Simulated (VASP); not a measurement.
# In2As (F-43m) in VASP: a series of runs, part 2 of 2

VASP 6.6.1.

### 3 Single point, PBE

This run uses another cell than the first one, of 28.60 Å³/atom.

The input, INCAR:

```
  PREC = Accurate
  ENCUT = 500
  EDIFF = 1E-6
  ISMEAR = 0
  SIGMA = 0.1
  LREAL = F
  LASPH = T
  NELM = 120
  ALGO = Normal
  ISIF = 2
  LWAVE = F
  LCHARG = F
  GGA = PE
  NBANDS = 22
  GGA_COMPAT = F
```

The input, KPOINTS:

```
Automatic mesh
0
Gamma
  12 12 12
```

The input, POSCAR:

```
In2As
1.0
    0.0000000000      3.5005405739      3.5005405739
    3.5005405739      0.0000000000      3.5005405739
    3.5005405739      3.5005405739      0.0000000000
In As
2 1
Direct
    0.7500000000      0.7500000000      0.7500000000
    0.5000000000      0.5000000000      0.5000000000
    0.0000000000      0.0000000000      0.0000000000
```

Potentials or basis: VASP PAW PBE potentials, release 64 (In_d, As).

Launch:

```
$ cat potpaw_PBE.64/In_d/POTCAR potpaw_PBE.64/As/POTCAR > POTCAR
$ mpirun -np 1 vasp_std > vasp.out
```

OUTCAR:

```text
PREC = Accurate
   ENCUT = 500
   EDIFF = 1E-6
   ISMEAR = 0
   LREAL = F
   LASPH = T
   NELM = 120
   ISIF = 2
   GGA = PE

 ion  position               nearest neighbor table
   1  0.750  0.750  0.750-   2 3.03   2 3.03   2 3.03   3 3.03   3 3.03   3 3.03   3 3.03   2 3.03

   2  0.500  0.500  0.500-   1 3.03   1 3.03   1 3.03   1 3.03
   3  0.000  0.000  0.000-   1 3.03   1 3.03   1 3.03   1 3.03

  LATTYP: Found a face centered cubic cell.
 ALAT       =     7.0010811478

  Lattice vectors:

 A1 = (   0.0000000000,   3.5005405739,   3.5005405739)
 A2 = (   3.5005405739,   0.0000000000,   3.5005405739)
 A3 = (   3.5005405739,   3.5005405739,   0.0000000000)

Analysis of symmetry for initial positions (statically):
=====================================================================
 Subroutine PRICEL returns:
 Original cell was already a primitive cell.

 Routine SETGRP: Setting up the symmetry group for a
 face centered cubic supercell.

 Subroutine GETGRP returns: Found 24 space group operations
 (whereof 24 operations were pure point group operations)
 out of a pool of 48 trial point group operations.

The static configuration has the point symmetry T_d .

Analysis of symmetry for dynamics (positions and initial velocities):
=====================================================================
 Subroutine PRICEL returns:
 Original cell was already a primitive cell.

 Routine SETGRP: Setting up the symmetry group for a
 face centered cubic supercell.

 Subroutine GETGRP returns: Found 24 space group operations
 (whereof 24 operations were pure point group operations)
 out of a pool of 48 trial point group operations.

The dynamic configuration has the point symmetry T_d .

 Subroutine INISYM returns: Found 24 space group operations
 (whereof 24 operations are pure point group operations),
 and found     1 'primitive' translations

----------------------------------------------------------------------------------------

                                     Primitive cell

  volume of cell :      85.7897

  direct lattice vectors                    reciprocal lattice vectors
     0.000000000  3.500540574  3.500540574    -0.142835082  0.142835082  0.142835082
     3.500540574  0.000000000  3.500540574     0.142835082 -0.142835082  0.142835082
     3.500540574  3.500540574  0.000000000     0.142835082  0.142835082 -0.142835082

  length of vectors
     4.950511955  4.950511955  4.950511955     0.247397619  0.247397619  0.247397619

  position of ions in fractional coordinates (direct lattice)
     0.750000000  0.750000000  0.750000000
     0.500000000  0.500000000  0.500000000
     0.000000000  0.000000000  0.000000000

  ion indices of the primitive-cell ions
   primitive index   ion index
                 1           1
                 2           2
                 3           3

----------------------------------------------------------------------------------------

 KPOINTS: Automatic mesh

Automatic generation of k-mesh.
 Grid dimensions read from file:
 generate k-points for:   12   12   12

 Generating k-lattice:

  Cartesian coordinates                     Fractional coordinates (reciprocal lattice)
    -0.011902924  0.011902924  0.011902924     0.083333333  0.000000000  0.000000000
     0.011902924 -0.011902924  0.011902924     0.000000000  0.083333333  0.000000000
     0.011902924  0.011902924 -0.011902924     0.000000000  0.000000000  0.083333333

  Length of vectors
     0.020616468  0.020616468  0.020616468

  Shift w.r.t. Gamma in fractional coordinates (k-lattice)
     0.000000000  0.000000000  0.000000000

 Subroutine IBZKPT returns following result:
 ===========================================

 Found     72 irreducible k-points:

 Following reciprocal coordinates:
            Coordinates               Weight
  0.000000  0.000000  0.000000      1.000000
  0.083333  0.000000  0.000000      8.000000
  0.166667  0.000000  0.000000      8.000000
  0.250000  0.000000  0.000000      8.000000
  0.333333  0.000000  0.000000      8.000000
  0.416667  0.000000  0.000000      8.000000
[... 16 lines left out ...]
  0.500000  0.166667  0.000000     24.000000
 -0.416667  0.166667  0.000000     24.000000
 [... further k-points ...]
   k-points           NKPTS =     72   k-points in BZ     NKDIM =     72   number of bands    NBANDS=     22
   number of dos      NEDOS =    301   number of ions     NIONS =      3
   total plane-waves  NPLWV =  46656
   dimension x,y,z NGX =    36 NGY =   36 NGZ =   36
   dimension x,y,z NGXF=    72 NGYF=   72 NGZF=   72
   ions per type =               2   1
   NGX,Y,Z   is equivalent  to a cutoff of  12.09, 12.09, 12.09 a.u.
   NGXF,Y,Z  is equivalent  to a cutoff of  24.18, 24.18, 24.18 a.u.
 SYSTEM =  unknown system
   PREC   = accura    normal or accurate (medium, high low for compatibility)
   ISTART =      0    job   : 0-new  1-cont  2-samecut
   ICHARG =      2    charge: 1-file 2-atom 10-const
   ISPIN  =      1    spin polarized calculation?
   LNONCOLLINEAR =      F non collinear calculations
   LSORBIT =      F    spin-orbit coupling
   LASPH  =      T    aspherical Exc in radial PAW
   ENCUT  =  500.0 eV  36.75 Ry    6.06 a.u.   9.03  9.03  9.03*2*pi/ulx,y,z
   NELM   =    120;   NELMIN=  2; NELMDL= -5     # of ELM steps
   EDIFF  = 0.1E-05   stopping-criterion for ELM
   LREAL  =      F    real-space projection
   EDIFFG = 0.1E-04   stopping-criterion for IOM
   NSW    =      0    number of steps for IOM
   IBRION =     -1    ionic relax: 0-MD 1-quasi-New 2-CG
   NFREE  =      0    steps in history (QN), initial steepest desc. (CG)
   ISIF   =      2    stress and relaxation
   ISYM   =      2    0-nonsym 1-usesym 2-fastsym
   POTIM  = 0.5000    time-step for ionic-motion
   TEBEG  =    0.0;   TEEND  =   0.0 temperature during run
   PSTRESS=    0.0 pullay stress
   NELECT =      31.0000    total number of electrons
   NUPDOWN=      -1.0000    fix difference up-down
   EMIN   =  10.00;   EMAX   =-10.00  energy-range for DOS
   EFERMI =   0.00;   METHOD = LEGACY
   ISMEAR =     0;   SIGMA  =   0.10  broadening in eV -4-tet -1-fermi 0-gaus
   EFERMI_NEDOS =   21; number of points for ismear=-14 and -15
   IALGO  =     38    algorithm
   IMIX   =      4    mixing-type and parameters
     AMIX     =   0.40;   BMIX     =  1.00
     AMIX_MAG =   1.60;   BMIX_MAG =  1.00
  volume/ion in A,a.u.               =      28.60       192.98
  Fermi-wavevector in a.u.,A,eV,Ry     =   1.166049  2.203514 18.499450  1.359671
  Thomas-Fermi vector in A             =   2.302567
   LORBIT       =      0    0 simple, 1 ext, 2 COOP (PROOUT), +10 PAW based schemes
   GGA     = PE    functional components
   LHFCALC =     F    Hartree Fock is set to
   AEXX    =    0.0000 exact exchange contribution
   IVDW    =     0    specifies the selected vdW correction
   LEPSILON=     F    determine dielectric tensor
   LRPA    =     F    only Hartree local field effects (RPA)
 non-spin polarized calculation
 Gauss-broadening in eV      SIGMA  =   0.10
  energy-cutoff  :      500.00
  volume of cell :       85.79
 maximum number of plane-waves:      2200
   NGX = 17   NGY = 17   NGZ = 17

 number of electron      31.0000023 magnetization

 Free energy of the ion-electron system (eV)
  ---------------------------------------------------
  ext. energy  EPLUGINS =         0.00000000
  ---------------------------------------------------
  free energy    TOTEN  =        -9.32954227 eV

  energy without entropy =       -9.32128228  energy(sigma->0) =       -9.32541227

 E-fermi :   5.2055     XC(G=0):  -9.3326

 val. band max:        5.2035943848   @ k =   0.2500   0.0000   0.0000
 cond. band min:       5.2099724399   @ k =  -0.2500   0.4167   0.1667
 fundamental gap:      0.0063780550
 Fermi energy:         5.2054708890

 k-point     1 :       0.0000    0.0000    0.0000
  band No.  band energies     occupation
      1      -9.5260      2.00000
      2      -9.5260      2.00000
      3      -9.5260      2.00000
      4      -9.4697      2.00000
      5      -9.4697      2.00000
      6      -9.1633      2.00000
[... 14 lines left out ...]
     21       9.2325      0.00000
     22       9.2325      0.00000
[... 552 lines left out ...]
  band No.  band energies     occupation
      1      -9.5931      2.00000
      2      -9.5632      2.00000
      3      -9.4821      2.00000
      4      -9.4081      2.00000
      5      -9.3958      2.00000
      6      -9.2317      2.00000
[... 14 lines left out ...]
     21      10.6972      0.00000
     22      12.0723      0.00000

 [... further k-points ...]

------------------------ aborting loop because EDIFF is reached ----------------------------------------

  FORCE on cell =-STRESS in cart. coord.  units (eV):
  Direction    XX          YY          ZZ          XY          YZ          ZX
  --------------------------------------------------------------------------------------
  -------------------------------------------------------------------------------------
  Total        0.0066766      0.0066766      0.0066766     -0.0000000      0.0000000      0.0000000
  in kB        0.1246899      0.1246899      0.1246899     -0.0000000      0.0000000      0.0000000
  external PRESSURE =       0.1246899 kB  Pullay stress =       0.0000000 kB

 VOLUME and BASIS-vectors are now :
 -----------------------------------------------------------------------------
  energy-cutoff  :      500.00
  volume of cell :       85.79
      direct lattice vectors                 reciprocal lattice vectors
     0.000000000  3.500540574  3.500540574    -0.142835082  0.142835082  0.142835082
     3.500540574  0.000000000  3.500540574     0.142835082 -0.142835082  0.142835082
     3.500540574  3.500540574  0.000000000     0.142835082  0.142835082 -0.142835082

 POSITION                                       TOTAL-FORCE (eV/Angst)
 -----------------------------------------------------------------------------------
      5.25081      5.25081      5.25081        -0.000000     -0.000000     -0.000000
      3.50054      3.50054      3.50054         0.000000      0.000000     -0.000000
      0.00000      0.00000      0.00000         0.000000      0.000000      0.000000
 -----------------------------------------------------------------------------------
    total drift:                               -0.000000     -0.000000     -0.000000

  FREE ENERGIE OF THE ION-ELECTRON SYSTEM (eV)
  ---------------------------------------------------
  free  energy   TOTEN  =        -9.3295422663 eV

  energy  without entropy=       -9.3212822791  energy(sigma->0) =       -9.32541227
```

OSZICAR:

```text
N       E                     dE             d eps       ncg     rms          rms(c)
DAV:   1     0.240990766933E+03    0.24099E+03   -0.14323E+04  3180   0.161E+03
DAV:   2     0.110087504852E+02   -0.22998E+03   -0.22320E+03  3204   0.385E+02
DAV:   3    -0.867702639243E+01   -0.19686E+02   -0.19074E+02  3970   0.125E+02
DAV:   4    -0.942056763680E+01   -0.74354E+00   -0.74211E+00  3642   0.262E+01
DAV:   5    -0.945921083211E+01   -0.38643E-01   -0.38640E-01  4984   0.536E+00    0.392E+00
DAV:   6    -0.932916140636E+01    0.13005E+00   -0.25311E-01  4412   0.665E+00    0.220E+00
DAV:   7    -0.932885246593E+01    0.30894E-03   -0.51062E-02  3694   0.161E+00    0.783E-01
DAV:   8    -0.932885055842E+01    0.19075E-05   -0.43783E-03  3718   0.460E-01    0.158E-01
DAV:   9    -0.932941000681E+01   -0.55945E-03   -0.12506E-03  3638   0.310E-01    0.984E-02
DAV:  10    -0.932950418441E+01   -0.94178E-04   -0.24729E-04  3696   0.161E-01    0.288E-02
DAV:  11    -0.932953543479E+01   -0.31250E-04   -0.42204E-05  3670   0.576E-02    0.103E-02
DAV:  12    -0.932954140930E+01   -0.59745E-05   -0.12998E-05  3488   0.275E-02    0.582E-03
DAV:  13    -0.932954226626E+01   -0.85696E-06   -0.15025E-06  3000   0.965E-03
   1 F= -.93295423E+01 E0= -.93254123E+01  d E =-.825999E-02
```

It took 76 s on 1 thread of Intel Xeon 8481C, shared host; peak memory 0.28 GiB.

What came out:

```yaml
Free_energy: -9.3295 eV
Pressure: 0.0 GPa
Band_gap_on_the_k_mesh: zero (an odd number of electrons rules out a gap without spin polarisation)
```

Caveat: spin-orbit coupling is left out, which moves the levels of the heavy elements.

The gap in the log of VASP goes by the Fermi energy; the results here count the filled bands.